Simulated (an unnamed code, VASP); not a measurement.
TaN in VASP and in the unnamed code

File POSCAR:

```
TaN
1.0
    5.1996298253      0.0000000000      0.0000000000
   -2.5998149126      4.5030115190      0.0000000000
    0.0000000000      0.0000000000      2.9103592718
Ta N
3 3
Direct
    0.3333333333      0.6666666667      0.5000000000
    0.6666666667      0.3333333333      0.5000000000
    0.0000000000      0.0000000000      0.0000000000
    0.3924063645      0.0000000000      0.0000000000
    0.6075936355      0.6075936355      0.0000000000
    0.0000000000      0.3924063645      0.0000000000
```

File INCAR.step1:

```
ALGO = Normal ; EDIFF = 1E-5
ENCUT = 770 ; GGA = PE
GGA_COMPAT = F ; ISMEAR = 0
LASPH = T ; LCHARG = F
LREAL = F ; LWAVE = T
NBANDS = 36 ; NELM = 120
PREC = Accurate ; SIGMA = 0.15
```

Contents of INCAR.step2:

```
ALGO = Normal ; EDIFF = 1E-6
ENCUT = 770 ; GGA_COMPAT = F
ISIF = 2 ; ISMEAR = 0
ISTART = 1 ; LASPH = T
LCHARG = F ; LMIXTAU = T
LREAL = F ; LWAVE = F
METAGGA = R2SCAN ; NBANDS = 36
NELM = 120 ; PREC = Accurate
SIGMA = 0.15
```

File KPOINTS:

```
k-points
0
Gamma
  6 6 12
```

Input for the unnamed code:

```yaml
crystal:
  lattice:
    - [5.1996298253, 0.0, 0.0]
    - [-2.5998149126, 4.503011519, 0.0]
    - [0.0, 0.0, 2.9103592718]
  atoms:
    - { symbol: Ta, position: [0.3333333333, 0.6666666667, 0.5] }
    - { symbol: Ta, position: [0.6666666667, 0.3333333333, 0.5] }
    - { symbol: Ta, position: [0.0, 0.0, 0.0] }
    - { symbol: "N", position: [0.3924063645, 0.0, 0.0] }
    - { symbol: "N", position: [0.6075936355, 0.6075936355, 0.0] }
    - { symbol: "N", position: [0.0, 0.3924063645, 0.0] }
basis:
  ecutwfc: 500
kpoints:
  mp_grid: { grid: [6, 6, 12] }
hamiltonian:
  xc: r2scan
scf:
  occupations: { method: gaussian, width: 0.15 }
output:
  forces: true
  stress: true
  eigenvalues: true
```

Alike in both runs: task single point; functional r2SCAN; k mesh 6 × 6 × 12; occupations gaussian, width 0.15 eV; no spin polarisation.

```csv
,VASP,unnamed code
version,VASP 6.6.1,unnamed code
potentials or method,"VASP PAW PBE potentials, release 64 (Ta_sv_GW, N)","scalar-relativistic, plane waves, PAW"
plane-wave cutoff (eV),770,500
valence electrons in the cell,54,54
```

VASP gave:

```
gap on the k mesh at the Fermi level (eV)                     : none
pressure (GPa)                                                : 0.1
traceless stress, the component that is largest in VASP (GPa) : -0.36
rms of the force components (eV/Å)                            : 0.007
```

Q: Estimate the unnamed code's values.

A: gap on the k mesh at the Fermi level (eV): none; pressure (GPa): 0.0; traceless stress, the component that is largest in VASP (GPa): -0.24; rms of the force components (eV/Å): 0.000.

VASP's potentials were made for PBE, not for r2SCAN. Atom by atom the forces differ by 0.006 eV/Å (rms over components). A gap of «none» marks a metal or a gap that the smearing closes.

Neither program's run includes spin-orbit coupling.

Cost of the runs:

|  | VASP | unnamed code |
| --- | --- | --- |
| wall time | not given | 10 s |
| run on | 1 core | 2 threads |
| processor | Intel Xeon Platinum 8375C (Ice Lake) | Arm Neoverse V2 |
| launch command | `mpirun -np 1 vasp_std > vasp.out` | `dft run input.yaml --threads 2 --pin off --max-ram 5120MiB --backend cpu --events-out ev --progress --plain --runs-dir out` |

Each run was timed once on a host shared with other jobs, which can slow it. A run may also have computed things that aren't shown. The unnamed code was a development build.
